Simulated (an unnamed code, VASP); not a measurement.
**ZnO: VASP beside the unnamed code**

```
CELL_PARAMETERS angstrom
3.24931 0.00000 0.00000
-1.62465 2.81398 0.00000
0.00000 0.00000 5.20571
ATOMIC_POSITIONS crystal
Zn 0.66667 0.33333 0.00000
Zn 0.33333 0.66667 0.50000
O 0.33333 0.66667 0.87901
O 0.66667 0.33333 0.37901
```

Alike in both runs: functional B3LYP; k mesh 5 × 5 × 3; occupations fermi-dirac, width 0.05 eV; no spin polarisation.

|  | VASP | unnamed code |
| --- | --- | --- |
| version | VASP 6.6.1 | unnamed code |
| potentials or method | VASP PAW PBE potentials, release 64 (Zn, O) | unnamed-code PAW |
| plane-wave cutoff (eV) | 520 | 420 |
| valence electrons in the cell | 36 | 36 |
| task | single point | band structure |

|  | VASP | unnamed code | unnamed code less VASP |
| --- | --- | --- | --- |
| gap on the k mesh at the Fermi level (eV) | 2.89 | 2.88 | -0.009 |
| least direct gap on the mesh (eV) | 2.89 | 2.88 | -0.009 |
| pressure (GPa) | 5.5 | 4.4 | -1.09 |
| traceless stress, the component that is largest in VASP (GPa) | 1.18 | 1.12 | -0.051 |
| rms of the force components (eV/Å) | 0.045 | 0.043 | -0.0026 |

VASP's potentials were made for PBE, not for B3LYP. Atom by atom the forces differ by 0.003 eV/Å (rms over components).

The k mesh is coarse, so the values compare programs but aren't converged.

How long it took:

- unnamed code: 6.5 min of wall time on 2 threads of an Intel Xeon at 2.5 GHz (Skylake/Cascade Lake), started by `dft run input.yaml --threads 2 --pin off --max-ram 5632MiB --backend cpu --events-out ev --progress --plain --runs-dir out`.

Each run was timed once on a shared host, so it is rough. A run may also have computed things that aren't shown. The unnamed code was a development build.
